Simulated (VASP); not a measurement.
# TaN (P3m1) in VASP: single point with r2SCAN

Aim: the single point of TaN with r2SCAN.

Program: VASP 6.6.1. These are calculated values, not measurements. Logs are shortened: lines on timing, memory, paths and dates and some standing lists are left out, and cuts for length are marked.

## 1. The cell of the first run

The structure is trigonal, space group P3m1 (No. 156). Conventional cell: a = 2.938 Å, b = 2.938 Å, c = 2.883 Å, α = 90.00°, β = 90.00°, γ = 120.00°. Ta (site symmetry 3m) has 6 N at 2.11 to 2.35 Å and 8 Ta at 2.88 to 2.94 Å within 3.0 Å. N (site symmetry 3m) has 6 Ta at 2.11 to 2.35 Å and 8 N at 2.88 to 2.94 Å within 3.0 Å.

## 2. Single point, r2SCAN (all N atoms moved +0.188 Å, as atom 2 along Cartesian [0 0 1])

File POSCAR:

```
TaN
1.0
    2.9379988584      0.0000000000      0.0000000000
   -1.4689994292      2.5443816477      0.0000000000
    0.0000000000      0.0000000000      2.8830000000
Ta N
1 1
Direct
    0.3333333333      0.6666666667      0.5000000000
    0.0000000000      0.0000000000      0.0650364204
```

File INCAR.step1:

```
ALGO = Normal
EDIFF = 1E-5
ENCUT = 770
GGA = PE
GGA_COMPAT = False
ISMEAR = 0
LASPH = True
LCHARG = False
LREAL = False
LWAVE = True
NBANDS = 16
NELM = 120
PREC = Accurate
SIGMA = 0.15
```

File INCAR.step2:

```
ALGO = Normal
EDIFF = 1E-6
ENCUT = 770
GGA_COMPAT = False
ISIF = 2
ISMEAR = 0
ISTART = 1
LASPH = True
LCHARG = False
LMIXTAU = True
LREAL = False
LWAVE = False
METAGGA = R2SCAN
NBANDS = 16
NELM = 120
PREC = Accurate
SIGMA = 0.15
```

File KPOINTS:

```
k-points
0
Gamma
  18 18 16
```

Potentials or basis: VASP PAW PBE potentials, release 64 (Ta_sv_GW, N).

Launch:

```bash
> cat potpaw_PBE.64/Ta_sv_GW/POTCAR potpaw_PBE.64/N/POTCAR > POTCAR
> cp INCAR.step1 INCAR
> mpirun -np 1 vasp_std > vasp.out
> cp INCAR.step2 INCAR
> mpirun -np 1 vasp_std > vasp.out
```

OUTCAR:

```text
EDIFF = 1E-6
   ENCUT = 770
   ISIF = 2
   ISMEAR = 0
   ISTART = 1
   LASPH = True
   LREAL = False
   METAGGA = R2SCAN
   NELM = 120
   PREC = Accurate

 ion  position               nearest neighbor table
   1  0.333  0.667  0.500-   2 2.11   2 2.11   2 2.11   2 2.35   2 2.35   2 2.35
   2  0.000  0.000  0.065-   1 2.11   1 2.11   1 2.11   1 2.35   1 2.35   1 2.35

  LATTYP: Found a hexagonal cell.
 ALAT       =     2.9379988584
 C/A-ratio  =     0.9812801635

  Lattice vectors:

 A1 = (   2.9379988584,   0.0000000000,   0.0000000000)
 A2 = (  -1.4689994292,   2.5443816477,   0.0000000000)
 A3 = (   0.0000000000,   0.0000000000,   2.8830000000)

Analysis of symmetry for initial positions (statically):
=====================================================================
 Subroutine PRICEL returns:
 Original cell was already a primitive cell.

 Routine SETGRP: Setting up the symmetry group for a
 hexagonal supercell.

 Subroutine GETGRP returns: Found  6 space group operations
 (whereof  6 operations were pure point group operations)
 out of a pool of 24 trial point group operations.

The static configuration has the point symmetry C_3v.

Analysis of symmetry for dynamics (positions and initial velocities):
=====================================================================
 Subroutine PRICEL returns:
 Original cell was already a primitive cell.

 Routine SETGRP: Setting up the symmetry group for a
 hexagonal supercell.

 Subroutine GETGRP returns: Found  6 space group operations
 (whereof  6 operations were pure point group operations)
 out of a pool of 24 trial point group operations.

The dynamic configuration has the point symmetry C_3v.

 Subroutine INISYM returns: Found  6 space group operations
 (whereof  6 operations are pure point group operations),
 and found     1 'primitive' translations

----------------------------------------------------------------------------------------

                                     Primitive cell

  volume of cell :      21.5516

  direct lattice vectors                    reciprocal lattice vectors
     2.937998858  0.000000000  0.000000000     0.340367729  0.196511400  0.000000000
    -1.468999429  2.544381648  0.000000000     0.000000000  0.393022800  0.000000000
     0.000000000  0.000000000  2.883000000     0.000000000  0.000000000  0.346860909

  length of vectors
     2.937998858  2.937998858  2.883000000     0.393022800  0.393022800  0.346860909

  position of ions in fractional coordinates (direct lattice)
     0.333333333  0.666666667  0.500000000
     0.000000000  0.000000000  0.065036420

  ion indices of the primitive-cell ions
   primitive index   ion index
                 1           1
                 2           2

----------------------------------------------------------------------------------------

 KPOINTS: k-points

Automatic generation of k-mesh.
 Grid dimensions read from file:
 generate k-points for:   18   18   16

 Generating k-lattice:

  Cartesian coordinates                     Fractional coordinates (reciprocal lattice)
     0.018909318  0.010917300  0.000000000     0.055555556 -0.000000000  0.000000000
     0.000000000  0.021834600  0.000000000     0.000000000  0.055555556  0.000000000
     0.000000000  0.000000000  0.021678807     0.000000000  0.000000000  0.062500000

  Length of vectors
     0.021834600  0.021834600  0.021678807

  Shift w.r.t. Gamma in fractional coordinates (k-lattice)
     0.000000000  0.000000000  0.000000000

 Subroutine IBZKPT returns following result:
 ===========================================

 Found    522 irreducible k-points:

 Following reciprocal coordinates:
            Coordinates               Weight
  0.000000  0.000000  0.000000      1.000000
  0.055556  0.000000  0.000000      6.000000
  0.111111  0.000000  0.000000      6.000000
  0.166667  0.000000  0.000000      6.000000
  0.222222 -0.000000  0.000000      6.000000
  0.277778 -0.000000  0.000000      6.000000
[... 16 lines left out ...]
  0.333333  0.111111  0.000000     12.000000
  0.388889  0.111111  0.000000     12.000000
 [... further k-points ...]
   k-points           NKPTS =    522   k-points in BZ     NKDIM =    522   number of bands    NBANDS=     16
   number of dos      NEDOS =    301   number of ions     NIONS =      2
   total plane-waves  NPLWV =  21952
   dimension x,y,z NGX =    28 NGY =   28 NGZ =   28
   dimension x,y,z NGXF=    56 NGYF=   56 NGZF=   56
   ions per type =               1   1
   NGX,Y,Z   is equivalent  to a cutoff of  15.84, 15.84, 16.15 a.u.
   NGXF,Y,Z  is equivalent  to a cutoff of  31.69, 31.69, 32.29 a.u.
 SYSTEM =  unknown system
   PREC   = accura    normal or accurate (medium, high low for compatibility)
   ISTART =      1    job   : 0-new  1-cont  2-samecut
   ICHARG =      0    charge: 1-file 2-atom 10-const
   ISPIN  =      1    spin polarized calculation?
   LNONCOLLINEAR =      F non collinear calculations
   LSORBIT =      F    spin-orbit coupling
   LASPH  =      T    aspherical Exc in radial PAW
   ENCUT  =  770.0 eV  56.59 Ry    7.52 a.u.   6.65  6.65  6.52*2*pi/ulx,y,z
   NELM   =    120;   NELMIN=  2; NELMDL=  0     # of ELM steps
   EDIFF  = 0.1E-05   stopping-criterion for ELM
   LREAL  =      F    real-space projection
   EDIFFG = 0.1E-04   stopping-criterion for IOM
   NSW    =      0    number of steps for IOM
   IBRION =     -1    ionic relax: 0-MD 1-quasi-New 2-CG
   NFREE  =      0    steps in history (QN), initial steepest desc. (CG)
   ISIF   =      2    stress and relaxation
   ISYM   =      2    0-nonsym 1-usesym 2-fastsym
   POTIM  = 0.5000    time-step for ionic-motion
   TEBEG  =    0.0;   TEEND  =   0.0 temperature during run
   PSTRESS=    0.0 pullay stress
   NELECT =      18.0000    total number of electrons
   NUPDOWN=      -1.0000    fix difference up-down
   EMIN   =  10.00;   EMAX   =-10.00  energy-range for DOS
   EFERMI =   0.00;   METHOD = LEGACY
   ISMEAR =     0;   SIGMA  =   0.15  broadening in eV -4-tet -1-fermi 0-gaus
   EFERMI_NEDOS =   21; number of points for ismear=-14 and -15
   IALGO  =     38    algorithm
   IMIX   =      4    mixing-type and parameters
     AMIX     =   0.40;   BMIX     =  1.00
     AMIX_MAG =   1.60;   BMIX_MAG =  1.00
  volume/ion in A,a.u.               =      10.78        72.72
  Fermi-wavevector in a.u.,A,eV,Ry     =   1.541722  2.913433 32.339793  2.376908
  Thomas-Fermi vector in A             =   2.647628
   LORBIT       =      0    0 simple, 1 ext, 2 COOP (PROOUT), +10 PAW based schemes
   METAGGA = R2SCAN    functional components
   LHFCALC =     F    Hartree Fock is set to
   AEXX    =    0.0000 exact exchange contribution
   IVDW    =     0    specifies the selected vdW correction
   LEPSILON=     F    determine dielectric tensor
   LRPA    =     F    only Hartree local field effects (RPA)
 non-spin polarized calculation
 Gauss-broadening in eV      SIGMA  =   0.15
  energy-cutoff  :      770.00
  volume of cell :       21.55
 maximum number of plane-waves:      1070
 NGX is ok and might be reduce to    28

 number of electron      17.9999999 magnetization

 Free energy of the ion-electron system (eV)
  ---------------------------------------------------
  ext. energy  EPLUGINS =         0.00000000
  ---------------------------------------------------
  free energy    TOTEN  =       -62.69157006 eV

  energy without entropy =      -62.69089996  energy(sigma->0) =      -62.69123501

 E-fermi :  12.5812     XC(G=0): -14.6200

 val. band max:       12.5699819497   @ k =   0.0000   0.0000   0.4375
 cond. band min:      12.6150774080   @ k =   0.0556   0.0000   0.5000
 fundamental gap:      0.0450954582
 Fermi energy:        12.5812012082

 k-point     1 :       0.0000    0.0000    0.0000
  band No.  band energies     occupation
      1     -58.1073      2.00000
      2     -23.6810      2.00000
      3     -23.4226      2.00000
      4     -23.4226      2.00000
      5      -6.3734      2.00000
      6       7.0759      2.00000
[... 8 lines left out ...]
     15      25.4048      0.00000
     16      29.4558      0.00000

 k-point     2 :       0.0556    0.0000    0.0000
  band No.  band energies     occupation
      1     -58.1049      2.00000
      2     -23.6769      2.00000
      3     -23.4580      2.00000
      4     -23.4301      2.00000
      5      -6.3092      2.00000
      6       6.9390      2.00000
[... 8 lines left out ...]
     15      25.4927      0.00000
     16      29.4887      0.00000

 k-point     3 :       0.1111    0.0000    0.0000
  band No.  band energies     occupation
      1     -58.0978      2.00000
      2     -23.6669      2.00000
      3     -23.5572      2.00000
      4     -23.4518      2.00000
      5      -6.1243      2.00000
      6       6.4944      2.00000
[... 8 lines left out ...]
     15      25.6991      0.00000
     16      29.5767      0.00000

 k-point     4 :       0.1667    0.0000    0.0000
  band No.  band energies     occupation
      1     -58.0869      2.00000
      2     -23.7227      2.00000
      3     -23.6347      2.00000
      4     -23.4848      2.00000
      5      -5.8402      2.00000
      6       5.9062      2.00000
[... 8 lines left out ...]
     15      25.9195      0.00000
     16      29.7043      0.00000
[... 324 lines left out ...]
 k-point    22 :       0.2778    0.1111    0.0000
  band No.  band energies     occupation
      1     -58.0420      2.00000
      2     -24.2559      2.00000
      3     -23.6734      2.00000
      4     -23.5591      2.00000
      5      -4.6456      2.00000
      6       4.3987      2.00000
[... 8 lines left out ...]
     15      26.7134      0.00000
     16      29.0119      0.00000

 k-point    23 :       0.3333    0.1111    0.0000
  band No.  band energies     occupation
      1     -58.0317      2.00000
      2     -24.3746      2.00000
      3     -23.7151      2.00000
      4     -23.5403      2.00000
      5      -4.3604      2.00000
      6       4.1647      2.00000
[... 8 lines left out ...]
     15      26.3637      0.00000
     16      28.4052      0.00000

 k-point    24 :       0.3889    0.1111    0.0000
  band No.  band energies     occupation
      1     -58.0249      2.00000
      2     -24.4510      2.00000
      3     -23.7422      2.00000
      4     -23.5280      2.00000
      5      -4.1715      2.00000
      6       4.0340      2.00000
[... 8 lines left out ...]
     15      25.4532      0.00000
     16      28.5084      0.00000

 [... further k-points ...]

------------------------ aborting loop because EDIFF is reached ----------------------------------------

  FORCE on cell =-STRESS in cart. coord.  units (eV):
  Direction    XX          YY          ZZ          XY          YZ          ZX
  --------------------------------------------------------------------------------------
  -------------------------------------------------------------------------------------
  Total        0.8711478      0.8711478      1.2199763      0.0000000     -0.0000000      0.0000000
  in kB       64.7625482     64.7625482     90.6950227      0.0000000     -0.0000000      0.0000000
  external PRESSURE =      73.4067064 kB  Pullay stress =       0.0000000 kB

 VOLUME and BASIS-vectors are now :
 -----------------------------------------------------------------------------
  energy-cutoff  :      770.00
  volume of cell :       21.55
      direct lattice vectors                 reciprocal lattice vectors
     2.937998858  0.000000000  0.000000000     0.340367729  0.196511400  0.000000000
    -1.468999429  2.544381648  0.000000000     0.000000000  0.393022800  0.000000000
     0.000000000  0.000000000  2.883000000     0.000000000  0.000000000  0.346860909

 POSITION                                       TOTAL-FORCE (eV/Angst)
 -----------------------------------------------------------------------------------
     -0.00000      1.69625      1.44150         0.000000     -0.000000      2.931375
      0.00000      0.00000      0.18750        -0.000000      0.000000     -2.931375
 -----------------------------------------------------------------------------------
    total drift:                                0.000000     -0.000000     -0.000359

  FREE ENERGIE OF THE ION-ELECTRON SYSTEM (eV)
  ---------------------------------------------------
  free  energy   TOTEN  =       -62.6915700603 eV

  energy  without entropy=      -62.6908999589  energy(sigma->0) =      -62.69123501
```

Run time: 15 min. Hardware: 1 thread of Intel Xeon Platinum 8259CL at 2.50GHz (Skylake/Cascade Lake), shared host; peak memory 0.47 GiB.

What came out:

* Free energy: -62.6916 eV
* Pressure: 7.3 GPa
* Largest force: 2.931 eV/Å
* Band gap on the k mesh: zero (bands 9 and 10 overlap by 0.46 eV)

Forces in eV/Å, atoms in the order of the input:
```
Ta   0.000  0.000  2.931
N    0.000  0.000 -2.931
```

Levels at points of the mesh, in eV from the Fermi level:
```csv
k point,band 5,band 6,band 7,band 8,band 9,band 10,band 11,band 12,band 13,band 14
"(0.00, 0.00, 0.00)",-18.95,-5.51,-5.24,-5.24,-2.21,2.28,3.25,3.25,4.74,4.74
"(0.50, 0.00, 0.00)",-16.77,-8.74,-5.62,-3.83,-3.52,3.36,3.73,4.43,5.31,8.68
"(0.00, 0.00, 0.50)",-16.45,-9.85,-4.50,-4.50,-0.05,-0.05,2.45,3.67,3.67,8.69
"(0.50, 0.00, 0.50)",-17.03,-7.99,-6.46,-6.17,-0.61,4.19,5.22,6.00,7.36,10.49
```

Caveat: the cell differs from its parent crystal (all N atoms moved +0.188 Å, as atom 2 along Cartesian [0 0 1]); the cell stands under pressure; the PAW data sets were made with another functional, which shifts forces and pressure a little; spin-orbit coupling is left out, which moves the levels of the heavy elements.

The gap in the log of VASP goes by the Fermi energy; the results here count the filled bands.